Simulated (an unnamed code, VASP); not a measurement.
C in VASP and in the unnamed code

File INCAR:

```
PREC = Accurate ; ENCUT = 600
EDIFF = 1E-6 ; ISMEAR = -1
SIGMA = 0.1 ; LREAL = F
LASPH = T ; NELM = 60
ALGO = Normal ; ISIF = 3
LWAVE = F ; LCHARG = F
GGA = PS ; IBRION = 2
NSW = 80 ; EDIFFG = -0.01
```

Contents of KPOINTS:

```
regular mesh
0
Gamma
  11 11 15
```

POSCAR

```
C
1.0
    3.3438265309      0.0000000000      0.0000000000
   -1.6719132655      2.8958387216      0.0000000000
    0.0000000000      0.0000000000      2.0497656634
C
3
Direct
    0.0000000000      0.0000000000      0.0000000000
    0.3333333333      0.6666666667      0.5000000000
    0.6666666667      0.3333333333      0.5000000000
```

Input for the unnamed code:

```yaml
crystal:
  lattice:
    - [3.3438265309, 0.0, 0.0]
    - [-1.6719132655, 2.8958387216, 0.0]
    - [0.0, 0.0, 2.0497656634]
  atoms:
    - { symbol: C, position: [0.0, 0.0, 0.0] }
    - { symbol: C, position: [0.3333333333, 0.6666666667, 0.5] }
    - { symbol: C, position: [0.6666666667, 0.3333333333, 0.5] }
hamiltonian:
  xc: pbesol
  pseudopotentials:
    kind: paw
    paw:
      C: "pseudopotentials/C.paw"
basis:
  ecutwfc: 420
  fft_grid_basis: typed
kpoints:
  mp_grid: { grid: [11, 11, 15], shift: [0, 0, 0] }
magnetization:
  spin_polarized: false
scf:
  occupations: { method: fermi_dirac, width: 0.1 }
relax:
  max_steps: 60
  f_tol: 0.01
  cell: {}
```

Alike in both runs: task relaxation of cell and atoms; functional PBEsol; k mesh 11 × 11 × 15; occupations fermi-dirac, width 0.1 eV; no spin polarisation.

|  | VASP | unnamed code |
| --- | --- | --- |
| version | VASP 6.6.1 | unnamed code |
| potentials or method | VASP PAW PBE potentials, release 64 (C), cutoff 600 eV | plane waves (420 eV) with PAW, scalar-relativistic |
| valence electrons in the cell | 12 | 12 |

|  | VASP | unnamed code | unnamed code less VASP |
| --- | --- | --- | --- |
| relaxed volume (Å³/atom) | 8.89 | 12.98 | +4.093 |
| relaxed cell length with the largest relative difference (Å) | 4.902 | 5.922 | +1.0197 |

VASP's potentials were made for PBE, not for PBEsol, and the unnamed code warns of the same on its side. One of these differences is far larger than is usual between the two programs; its cause wasn't traced.

Noted on VASP's run: the volume moved by over 15 %.

Time and hardware:

- unnamed code: 30 s of wall time on 2 threads of an Arm Neoverse V2.

Each run was timed once on a host shared with other jobs, which can slow it. The unnamed code's time covers its whole relaxation, of 36 steps. The unnamed code was a development build. These times show the scale of the cost.
